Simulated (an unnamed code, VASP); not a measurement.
# MgCd2Se3: VASP beside the unnamed code

File INCAR:

```
SYSTEM = MgCd2Se3
PREC = Accurate
ENCUT = 600
EDIFF = 1E-7
ISMEAR = 0
SIGMA = 0.1
LREAL = .FALSE.
LASPH = .TRUE.
NELM = 80
ALGO = Normal
ISIF = 3
LWAVE = .FALSE.
LCHARG = .FALSE.
GGA = PE
IBRION = 2
NSW = 90
EDIFFG = -0.04
```

Contents of KPOINTS:

```
Automatic mesh
0
G
  6 6 4
  0 0 0
```

File POSCAR:

```
MgCd2Se3
1.0
    5.0079318400      0.0000000000      0.0000000000
   -2.5039659200      4.3369961900      0.0000000000
    0.0000000000      0.0000000000      4.7126031100
Mg Cd Se
1 2 3
Direct
    0.0000000000      0.0000000000      0.0000000000
    0.3333333300      0.6666666700      0.5000000000
    0.6666666700      0.3333333300      0.5000000000
    0.3333333300      0.6666666700      0.0000000000
    0.6666666700      0.3333333300      0.0000000000
    0.0000000000      0.0000000000      0.5000000000
```

Input for the unnamed code:

```yaml
crystal:
  lattice:
    - [5.00793184, 0.0, 0.0]
    - [-2.50396592, 4.33699619, 0.0]
    - [0.0, 0.0, 4.71260311]
  atoms:
    - { symbol: Mg, position: [0.0, 0.0, 0.0] }
    - { symbol: Cd, position: [0.33333333, 0.66666667, 0.5] }
    - { symbol: Cd, position: [0.66666667, 0.33333333, 0.5] }
    - { symbol: Se, position: [0.33333333, 0.66666667, 0.0] }
    - { symbol: Se, position: [0.66666667, 0.33333333, 0.0] }
    - { symbol: Se, position: [0.0, 0.0, 0.5] }
basis:
  ecutwfc: 420
kpoints:
  mp_grid: { grid: [6, 6, 4] }
hamiltonian:
  xc: pbe
scf:
  occupations: { method: gaussian, width: 0.1 }
  lower_state_search: "off"
output:
  forces: true
  stress: true
  eigenvalues: true
relax:
  adjacent_minimum: "off"
  f_tol: 0.04
  max_steps: 70
  cell: { stress_tol: 0.4 }
```

Alike in both runs: task relaxation of cell and atoms; functional PBE; k mesh 6 × 6 × 4; occupations gaussian, width 0.1 eV; no spin polarisation.

|  | VASP | unnamed code |
| --- | --- | --- |
| version | VASP 6.6.1 | unnamed code |
| potentials or method | VASP PAW PBE potentials, release 64 (Mg, Cd, Se), cutoff 600 eV | scalar-relativistic, plane waves, PAW |
| valence electrons in the cell | 44 | 98 |

|  | VASP | unnamed code | unnamed code less VASP |
| --- | --- | --- | --- |
| gap on the k mesh at the Fermi level, each at its own relaxed structure (eV) | none | none | - |
| relaxed volume (Å³/atom) | 22.54 | 22.40 | -0.137 |
| relaxed cell length with the largest relative difference (Å) | 5.570 | 5.550 | -0.0206 |

A gap of «none» marks a metal or a gap that the smearing closes. VASP's potentials hold 44 valence electrons a cell and the unnamed code's 98, so a difference there can come from the potentials and not from the codes.

Noted on VASP's run: the volume moved by over 15 %.

Cost of the runs:

- unnamed code: 136 s of wall time on 1 thread of an Intel Xeon at 2.5 GHz (Skylake/Cascade Lake), started by `dft run input.yaml --threads 1 --pin off --max-ram 2560MiB --backend cpu --events-out ev --progress --plain --runs-dir out`.

Each run was timed once on a host shared with other jobs, which can slow it. The unnamed code's time covers its whole relaxation, of 9 steps. The unnamed code was a development build. These times show the scale of the cost.
